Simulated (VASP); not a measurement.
Input of a VASP 6.6.1 run:

File INCAR:

```
SYSTEM = Si11N16
  PREC = Accurate
  ENCUT = 520
  EDIFF = 1E-6
  ISMEAR = -1
  SIGMA = 0.01
  LREAL = .FALSE.
  LASPH = .TRUE.
  NELM = 120
  ALGO = Normal
  ISIF = 2
  LWAVE = .FALSE.
  LCHARG = .TRUE.
  GGA = PE
  LELF = .TRUE.
  LVHAR = .TRUE.
  NBANDS = 81
  NELECT = 128.0
  GGA_COMPAT = .FALSE.
```

KPOINTS

```
regular mesh
0
G
  1 1 1
  0 0 0
```

The input POSCAR:

```
Si11N16
1.0
    7.6639217100      0.0000000000      0.0000000000
   -3.8319608600      6.6371509000      0.0000000000
    0.0000000000      0.0000000000      5.8525451500
Si N
11 16
Direct
    0.2287548044      0.8250086645      0.3768039278
    0.3946169434      0.2284674588      0.1236139118
    0.8173559827      0.5915687407      0.1245153999
    0.1818587547      0.3922973938      0.3715386971
    0.5907716754      0.7714386907      0.3752319621
    0.7682090428      0.1817035680      0.1246978846
    0.2284543552      0.8257671225      0.8680934311
    0.8253858507      0.5937021863      0.6242126983
    0.1860469396      0.4012768491      0.8787928787
    0.5888655553      0.7677731118      0.8747527561
    0.7810818097      0.1865710180      0.6262024309
    0.3316663410      0.6609388676      0.3698575482
    0.6599677986      0.3321676775      0.1280902549
    0.9623475861      0.6791409549      0.3672952442
    0.3053750690      0.9613841988      0.1211457549
    0.6712659648      0.7105077270      0.1262035544
    0.3082799814      0.2740507226      0.3600274660
    0.0255891755      0.3452356342      0.1232612447
    0.7089325109      0.0358088890      0.3738447024
    0.3314702922      0.6662146253      0.8775503423
    0.7046881889      0.3488911183      0.6252300335
    0.9614516232      0.6807506817      0.8808629182
    0.2810845647      0.9352225215      0.6225660643
    0.6753126371      0.7137886529      0.6238907871
    0.3458207269      0.3203440802      0.8930400135
    0.0458259629      0.3191639051      0.6273089581
    0.7089316752      0.0340248404      0.8766389440
```

Potentials or basis: VASP PAW PBE potentials, release 64 (Si, N).

The run is started by

```sh
$ cat potpaw_PBE.64/Si/POTCAR potpaw_PBE.64/N/POTCAR > POTCAR
$ mpirun -np 1 vasp_gam > vasp.out
```

(1) Estimate the largest force.

Results:

(1) 0.039 eV/Å.

Caveat: the k points lie up to 1.07 Å⁻¹ apart; the cell carries a net charge on a neutralising background, which shifts energy and pressure.

Time and hardware: the PBE single point behind this (27 atoms in its input) took 55 s on one MPI rank of Intel Xeon Platinum 8259CL (Skylake/Cascade Lake). The host was shared with other jobs.
